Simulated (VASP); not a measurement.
# YN in VASP: further runs

The runs below take YN through single point, with PBEsol, PBE, revPBE+D3(BJ).

All numbers are computed with VASP 6.6.1; they aren't measurements. Logs are shortened: lines on timing, memory, paths and dates and some standing lists are left out, and cuts for length are marked.

## (1) The cell of the first run

Symmetry: Fm-3m, No. 225, cubic system. Conventional cell: a = 4.941 Å, b = 4.941 Å, c = 4.941 Å, α = 90.00°, β = 90.00°, γ = 90.00°. Within 3.3 Å of Y (site symmetry m-3m) lie 6 N at 2.47 Å. N (site symmetry m-3m) has 6 Y at 2.47 Å within 3.3 Å.

## (2) Single point, PBEsol

INCAR reads:

```
SYSTEM = YN
ALGO = Normal ; EDIFF = 1E-6
ENCUT = 600 ; GGA = PS
GGA_COMPAT = .FALSE. ; ISIF = 2
ISMEAR = -1 ; LASPH = .TRUE.
LCHARG = .FALSE. ; LREAL = .FALSE.
LWAVE = .FALSE. ; NBANDS = 15
NELM = 120 ; PREC = Accurate
SIGMA = 0.05
```

KPOINTS reads:

```
k-points
0
G
  9 9 9
  0 0 0
```

POSCAR reads:

```
YN
1.0
    0.0000000000      2.4705892062      2.4705892062
    2.4705892062      0.0000000000      2.4705892062
    2.4705892062      2.4705892062      0.0000000000
Y N
1 1
Direct
    0.0000000000      0.0000000000      0.0000000000
    0.5000000000      0.5000000000      0.5000000000
```

Potentials or basis: VASP PAW PBE potentials, release 64 (Y_sv, N).

On the command line:

```bash
> cat potpaw_PBE.64/Y_sv/POTCAR potpaw_PBE.64/N/POTCAR > POTCAR
> mpirun -np 1 vasp_std > vasp.out
```

OUTCAR:

```text
SYSTEM = YN
   EDIFF = 1E-6
   ENCUT = 600
   GGA = PS
   ISIF = 2
   ISMEAR = -1
   LASPH = .TRUE.
   LREAL = .FALSE.
   NELM = 120
   PREC = Accurate

 ion  position               nearest neighbor table
   1  0.000  0.000  0.000-   2 2.47   2 2.47   2 2.47   2 2.47   2 2.47   2 2.47
   2  0.500  0.500  0.500-   1 2.47   1 2.47   1 2.47   1 2.47   1 2.47   1 2.47

  LATTYP: Found a face centered cubic cell.
 ALAT       =     4.9411784124

  Lattice vectors:

 A1 = (   0.0000000000,   2.4705892062,   2.4705892062)
 A2 = (   2.4705892062,   0.0000000000,   2.4705892062)
 A3 = (   2.4705892062,   2.4705892062,   0.0000000000)

Analysis of symmetry for initial positions (statically):
=====================================================================
 Subroutine PRICEL returns:
 Original cell was already a primitive cell.

 Routine SETGRP: Setting up the symmetry group for a
 face centered cubic supercell.

 Subroutine GETGRP returns: Found 48 space group operations
 (whereof 48 operations were pure point group operations)
 out of a pool of 48 trial point group operations.

The static configuration has the point symmetry O_h .

Analysis of symmetry for dynamics (positions and initial velocities):
=====================================================================
 Subroutine PRICEL returns:
 Original cell was already a primitive cell.

 Routine SETGRP: Setting up the symmetry group for a
 face centered cubic supercell.

 Subroutine GETGRP returns: Found 48 space group operations
 (whereof 48 operations were pure point group operations)
 out of a pool of 48 trial point group operations.

The dynamic configuration has the point symmetry O_h .

 Subroutine INISYM returns: Found 48 space group operations
 (whereof 48 operations are pure point group operations),
 and found     1 'primitive' translations

----------------------------------------------------------------------------------------

                                     Primitive cell

  volume of cell :      30.1600

  direct lattice vectors                    reciprocal lattice vectors
     0.000000000  2.470589206  2.470589206    -0.202380873  0.202380873  0.202380873
     2.470589206  0.000000000  2.470589206     0.202380873 -0.202380873  0.202380873
     2.470589206  2.470589206  0.000000000     0.202380873  0.202380873 -0.202380873

  length of vectors
     3.493940762  3.493940762  3.493940762     0.350533954  0.350533954  0.350533954

  position of ions in fractional coordinates (direct lattice)
     0.000000000  0.000000000  0.000000000
     0.500000000  0.500000000  0.500000000

  ion indices of the primitive-cell ions
   primitive index   ion index
                 1           1
                 2           2

----------------------------------------------------------------------------------------

 KPOINTS: k-points

Automatic generation of k-mesh.
 Grid dimensions read from file:
 generate k-points for:    9    9    9

 Generating k-lattice:

  Cartesian coordinates                     Fractional coordinates (reciprocal lattice)
    -0.022486764  0.022486764  0.022486764     0.111111111  0.000000000  0.000000000
     0.022486764 -0.022486764  0.022486764     0.000000000  0.111111111  0.000000000
     0.022486764  0.022486764 -0.022486764     0.000000000  0.000000000  0.111111111

  Length of vectors
     0.038948217  0.038948217  0.038948217

  Shift w.r.t. Gamma in fractional coordinates (k-lattice)
     0.000000000  0.000000000  0.000000000

 Subroutine IBZKPT returns following result:
 ===========================================

 Found     35 irreducible k-points:

 Following reciprocal coordinates:
            Coordinates               Weight
  0.000000  0.000000  0.000000      1.000000
  0.111111  0.000000  0.000000      8.000000
  0.222222  0.000000  0.000000      8.000000
  0.333333  0.000000  0.000000      8.000000
  0.444444  0.000000  0.000000      8.000000
  0.111111  0.111111  0.000000      6.000000
[... 16 lines left out ...]
 -0.333333  0.333333  0.000000     12.000000
  0.444444  0.444444  0.000000      6.000000
 [... further k-points ...]
   k-points           NKPTS =     35   k-points in BZ     NKDIM =     35   number of bands    NBANDS=     15
   number of dos      NEDOS =    301   number of ions     NIONS =      2
   total plane-waves  NPLWV =  21952
   dimension x,y,z NGX =    28 NGY =   28 NGZ =   28
   dimension x,y,z NGXF=    56 NGYF=   56 NGZF=   56
   ions per type =               1   1
   NGX,Y,Z   is equivalent  to a cutoff of  13.32, 13.32, 13.32 a.u.
   NGXF,Y,Z  is equivalent  to a cutoff of  26.65, 26.65, 26.65 a.u.
 SYSTEM =  YN
   PREC   = accura    normal or accurate (medium, high low for compatibility)
   ISTART =      0    job   : 0-new  1-cont  2-samecut
   ICHARG =      2    charge: 1-file 2-atom 10-const
   ISPIN  =      1    spin polarized calculation?
   LNONCOLLINEAR =      F non collinear calculations
   LSORBIT =      F    spin-orbit coupling
   LASPH  =      T    aspherical Exc in radial PAW
   ENCUT  =  600.0 eV  44.10 Ry    6.64 a.u.   6.98  6.98  6.98*2*pi/ulx,y,z
   NELM   =    120;   NELMIN=  2; NELMDL= -5     # of ELM steps
   EDIFF  = 0.1E-05   stopping-criterion for ELM
   LREAL  =      F    real-space projection
   EDIFFG = 0.1E-04   stopping-criterion for IOM
   NSW    =      0    number of steps for IOM
   IBRION =     -1    ionic relax: 0-MD 1-quasi-New 2-CG
   NFREE  =      0    steps in history (QN), initial steepest desc. (CG)
   ISIF   =      2    stress and relaxation
   ISYM   =      2    0-nonsym 1-usesym 2-fastsym
   POTIM  = 0.5000    time-step for ionic-motion
   TEBEG  =    0.0;   TEEND  =   0.0 temperature during run
   PSTRESS=    0.0 pullay stress
   NELECT =      16.0000    total number of electrons
   NUPDOWN=      -1.0000    fix difference up-down
   EMIN   =  10.00;   EMAX   =-10.00  energy-range for DOS
   EFERMI =   0.00;   METHOD = LEGACY
   ISMEAR =    -1;   SIGMA  =   0.05  broadening in eV -4-tet -1-fermi 0-gaus
   EFERMI_NEDOS =   21; number of points for ismear=-14 and -15
   IALGO  =     38    algorithm
   IMIX   =      4    mixing-type and parameters
     AMIX     =   0.40;   BMIX     =  1.00
     AMIX_MAG =   1.60;   BMIX_MAG =  1.00
  volume/ion in A,a.u.               =      15.08       101.76
  Fermi-wavevector in a.u.,A,eV,Ry     =   1.325270  2.504397 23.896455  1.756340
  Thomas-Fermi vector in A             =   2.454743
   LORBIT       =      0    0 simple, 1 ext, 2 COOP (PROOUT), +10 PAW based schemes
   GGA     = PS    functional components
   LHFCALC =     F    Hartree Fock is set to
   AEXX    =    0.0000 exact exchange contribution
   IVDW    =     0    specifies the selected vdW correction
   LEPSILON=     F    determine dielectric tensor
   LRPA    =     F    only Hartree local field effects (RPA)
 non-spin polarized calculation
  energy-cutoff  :      600.00
  volume of cell :       30.16
 maximum number of plane-waves:      1018
   NGX = 13   NGY = 13   NGZ = 13

 number of electron      16.0000000 magnetization

 Free energy of the ion-electron system (eV)
  ---------------------------------------------------
  ext. energy  EPLUGINS =         0.00000000
  ---------------------------------------------------
  free energy    TOTEN  =       -19.09185179 eV

  energy without entropy =      -19.09145784  energy(sigma->0) =      -19.09165482

 E-fermi :   3.9113     XC(G=0): -11.2919

 val. band max:        3.8177448090   @ k =   0.0000   0.0000   0.0000
 cond. band min:       4.0404232065   @ k =   0.4444   0.4444   0.0000
 fundamental gap:      0.2226783975
 Fermi energy:         3.9113211851

 k-point     1 :       0.0000    0.0000    0.0000
  band No.  band energies     occupation
      1     -37.0133      2.00000
      2     -16.7059      2.00000
      3     -16.7059      2.00000
      4     -16.7059      2.00000
      5      -8.9656      2.00000
      6       3.8177      1.73327
      7       3.8177      1.73327
      8       3.8177      1.73327
      9       6.8631      0.00000
     10       6.8631      0.00000
     11       6.8631      0.00000
     12       7.6039      0.00000
     13       8.7913      0.00000
     14       8.7913      0.00000
     15      14.4153      0.00000

 k-point     2 :       0.1111    0.0000    0.0000
  band No.  band energies     occupation
      1     -37.0011      2.00000
      2     -16.8418      2.00000
      3     -16.7153      2.00000
      4     -16.7153      2.00000
      5      -8.7663      2.00000
      6       3.0616      2.00000
      7       3.4214      1.99989
      8       3.4214      1.99989
      9       6.9417      0.00000
     10       7.1553      0.00000
     11       7.1553      0.00000
     12       8.3200      0.00000
     13       9.3848      0.00000
     14       9.3848      0.00000
     15      15.1830      0.00000

 k-point     3 :       0.2222    0.0000    0.0000
  band No.  band energies     occupation
      1     -36.9700      2.00000
      2     -17.1631      2.00000
      3     -16.7387      2.00000
      4     -16.7387      2.00000
      5      -8.2725      2.00000
      6       1.7172      2.00000
      7       2.6696      2.00000
      8       2.6696      2.00000
      9       7.2173      0.00000
     10       7.9191      0.00000
     11       7.9191      0.00000
     12       9.6904      0.00000
     13      10.7482      0.00000
     14      10.7482      0.00000
     15      16.8553      0.00000
[... 343 lines left out ...]
 k-point    23 :      -0.3333    0.3333    0.0000
  band No.  band energies     occupation
      1     -36.8824      2.00000
      2     -17.3698      2.00000
      3     -17.2607      2.00000
      4     -16.8793      2.00000
      5      -7.8720      2.00000
      6       1.0696      2.00000
      7       2.1694      2.00000
      8       2.1755      2.00000
      9       7.3085      0.00000
     10       9.2399      0.00000
     11      10.1021      0.00000
     12      11.1029      0.00000
     13      13.0682      0.00000
     14      15.4656      0.00000
     15      16.4147      0.00000

 k-point    24 :       0.4444    0.4444    0.0000
  band No.  band energies     occupation
      1     -36.8786      2.00000
      2     -17.4682      2.00000
      3     -16.9954      2.00000
      4     -16.9954      2.00000
      5      -8.4649      2.00000
      6       2.0992      2.00000
      7       3.3866      1.99994
      8       3.3866      1.99994
      9       4.0404      0.14061
     10      10.4113      0.00000
     11      10.6041      0.00000
     12      11.4177      0.00000
     13      11.4177      0.00000
     14      13.6661      0.00000
     15      15.1297      0.00000

 [... further k-points ...]
[... 5 lines left out ...]
  --------------------------------------------------------------------------------------
  -------------------------------------------------------------------------------------
  Total       -1.5337268     -1.5337268     -1.5337268     -0.0000000      0.0000000     -0.0000000
  in kB      -81.4754891    -81.4754891    -81.4754891     -0.0000000      0.0000000     -0.0000000
  external PRESSURE =     -81.4754891 kB  Pullay stress =       0.0000000 kB

 VOLUME and BASIS-vectors are now :
 -----------------------------------------------------------------------------
  energy-cutoff  :      600.00
  volume of cell :       30.16
      direct lattice vectors                 reciprocal lattice vectors
     0.000000000  2.470589206  2.470589206    -0.202380873  0.202380873  0.202380873
     2.470589206  0.000000000  2.470589206     0.202380873 -0.202380873  0.202380873
     2.470589206  2.470589206  0.000000000     0.202380873  0.202380873 -0.202380873

 POSITION                                       TOTAL-FORCE (eV/Angst)
 -----------------------------------------------------------------------------------
      0.00000      0.00000      0.00000        -0.000000     -0.000000     -0.000000
      2.47059      2.47059      2.47059         0.000000      0.000000      0.000000
 -----------------------------------------------------------------------------------
    total drift:                                0.000000      0.000000      0.000000

  FREE ENERGIE OF THE ION-ELECTRON SYSTEM (eV)
  ---------------------------------------------------
  free  energy   TOTEN  =       -19.0918517948 eV

  energy  without entropy=      -19.0914578369  energy(sigma->0) =      -19.09165482
```

Wall time 27 s (1 thread of Intel Xeon 8259CL, shared host); peak memory 0.18 GiB.

What came out:

* Free energy: -19.0919 eV
* Pressure: -8.1 GPa
* Band gap on the k mesh: 0.22 eV (least direct gap 0.65 eV)

Caveat: the cell stands under tension; the PAW data sets were made with another functional, which shifts forces and pressure a little; an odd mesh through Γ misses points on the zone boundary, where band edges can lie.

## (3) Single point, PBE (atoms moved at random)

INCAR reads:

```
ALGO = Normal ; EDIFF = 1E-7
ENCUT = 450 ; ISIF = 2
ISMEAR = 0 ; LASPH = True
LCHARG = False ; LREAL = False
LWAVE = False ; NELM = 100
PREC = Accurate ; SIGMA = 0.02
```

KPOINTS reads:

```
k-points
0
Gamma
  8 8 8
```

POSCAR reads:

```
YN
1.0
    0.0000000000      2.4385000000      2.4385000000
    2.4385000000      0.0000000000      2.4385000000
    2.4385000000      2.4385000000      0.0000000000
Y N
1 1
Direct
   -0.0043640000      0.0024950000      0.0017160000
    0.5037080000      0.5005960000      0.4984190000
```

Potentials or basis: VASP PAW PBE potentials, release 64 (Y_sv, N).

On the command line:

```bash
> cat potpaw_PBE.64/Y_sv/POTCAR potpaw_PBE.64/N/POTCAR > POTCAR
> mpirun -np 1 vasp_std > vasp.out
```

Wall time 25 s (1 thread of Intel Xeon 6975P-C (Granite Rapids), shared host); peak memory 0.22 GiB.

It converged, with:

- Free energy: -18.2252 eV
- Largest force: 0.024 eV/Å
- Band gap on the k mesh: 0.19 eV (least direct gap 0.57 eV)

Forces in eV/Å, atoms in the order of the input:
```
Y   -0.013  0.012  0.016
N    0.013 -0.012 -0.016
```

Levels at points of the mesh, in eV from the valence-band top:
| k point | band 5 | band 6 | band 7 | band 8 | band 9 | band 10 | band 11 | band 12 |
| --- | --- | --- | --- | --- | --- | --- | --- | --- |
| (0.00, 0.00, 0.00) | -12.93 | 0.00 | 0.00 | 0.00 | 3.15 | 3.15 | 3.16 | 4.22 |
| (0.50, 0.00, 0.00) | -11.13 | -4.10 | -2.27 | -2.27 | 5.74 | 6.42 | 6.42 | 6.79 |
| (0.00, 0.50, 0.00) | -11.13 | -4.10 | -2.26 | -2.26 | 5.74 | 6.41 | 6.42 | 6.79 |
| (0.00, 0.00, 0.50) | -11.13 | -4.10 | -2.26 | -2.26 | 5.74 | 6.41 | 6.42 | 6.79 |
| (0.50, 0.50, 0.50) | -11.13 | -4.10 | -2.26 | -2.26 | 5.74 | 6.41 | 6.42 | 6.79 |
| (0.50, 0.50, 0.00) | -12.50 | -1.48 | -0.40 | -0.38 | 0.19 | 6.90 | 7.30 | 7.97 |
| (0.00, 0.50, 0.50) | -12.50 | -1.48 | -0.40 | -0.38 | 0.20 | 6.90 | 7.30 | 7.97 |
| (0.50, 0.00, 0.50) | -12.50 | -1.48 | -0.40 | -0.38 | 0.20 | 6.90 | 7.30 | 7.97 |

Caveat: the cell differs from its parent crystal (atoms moved at random); the cutoff is under 1.25 times the usual one of these potentials, so pressure, stress and relaxed cells hold a basis-set (Pulay) error.

## (4) Single point, revPBE+D3(BJ)

This run uses another cell than the first one, of 14.35 Å³/atom.

INCAR reads:

```
SYSTEM = YN
ALGO = Normal ; EDIFF = 1E-6
ENCUT = 600 ; GGA = RE
GGA_COMPAT = .False. ; ISIF = 2
ISMEAR = -1 ; IVDW = 12
LASPH = .True. ; LCHARG = .True.
LELF = .True. ; LREAL = .False.
LVHAR = .True. ; LWAVE = .False.
NBANDS = 15 ; NELM = 120
PREC = Accurate ; SIGMA = 0.05
```

KPOINTS reads:

```
k-points
0
Gamma
  9 9 9
  0 0 0
```

POSCAR reads:

```
YN
1.0
    0.0000000000      2.4301627029      2.4301627029
    2.4301627029      0.0000000000      2.4301627029
    2.4301627029      2.4301627029      0.0000000000
Y N
1 1
Direct
    0.0000000000      0.0000000000      0.0000000000
    0.5000000000      0.5000000000      0.5000000000
```

On the command line:

```bash
> cat potpaw_PBE.64/Y_sv/POTCAR potpaw_PBE.64/N/POTCAR > POTCAR
> mpirun -np 1 vasp_std > vasp.out
```

It took 15 s on 1 thread of Intel Xeon 6975P-C (Granite Rapids), shared host; peak memory 0.19 GiB.

The run converged. Its results:

```yaml
Free_energy: -18.7157 eV
Pressure: -0.2 GPa
Band_gap_on_the_k_mesh: 0.25 eV (least direct gap 0.65 eV)
Dispersion_energy_per_atom: -0.605 eV
```

Levels at points of the mesh, in eV from the valence-band top:
| k point | band 4 | band 5 | band 6 | band 7 | band 8 | band 9 | band 10 | band 11 | band 12 | band 13 |
| --- | --- | --- | --- | --- | --- | --- | --- | --- | --- | --- |
| (0.00, 0.00, 0.00) | -20.42 | -13.01 | 0.00 | 0.00 | 0.00 | 3.20 | 3.20 | 3.20 | 4.35 | 5.19 |

Caveat: the PAW data sets were made with another functional, which shifts forces and pressure a little; an odd mesh through Γ misses points on the zone boundary, where band edges can lie.

## (5) The runs side by side

| level | cell | k mesh | cutoff (eV) | smearing | dipole correction | gap on the mesh (eV) | pressure (GPa) |
| --- | --- | --- | --- | --- | --- | --- | --- |
| PBEsol | a = 3.494 Å, angles 60.0°, 2 atoms, atomic positions A | 9 × 9 × 9 | 600 | fermi-dirac 0.05 eV | no | 0.22 | -8.1 |
| PBE | a = 3.449 Å, angles 60.0°, 2 atoms, atomic positions B | 8 × 8 × 8 | 450 | gaussian 0.02 eV | - | 0.19 | - |
| revPBE+D3(BJ) | a = 3.437 Å, angles 60.0°, 2 atoms, atomic positions A | 9 × 9 × 9 | 600 | fermi-dirac 0.05 eV | no | 0.25 | -0.2 |

Alike in all rows: task single point; potentials or basis VASP PAW PBE potentials, release 64 (Y_sv, N); no spin polarisation.

Caveats: the PAW data sets were made with another functional, which shifts forces and pressure a little (at least some runs); an odd mesh through Γ misses points on the zone boundary, where band edges can lie (at least some runs); the cell stands under tension (at least some runs); the cutoff is under 1.25 times the usual one of these potentials, so pressure, stress and relaxed cells hold a basis-set (Pulay) error (at least some runs).

Absolute energies hang on the potentials; compare differences alone.
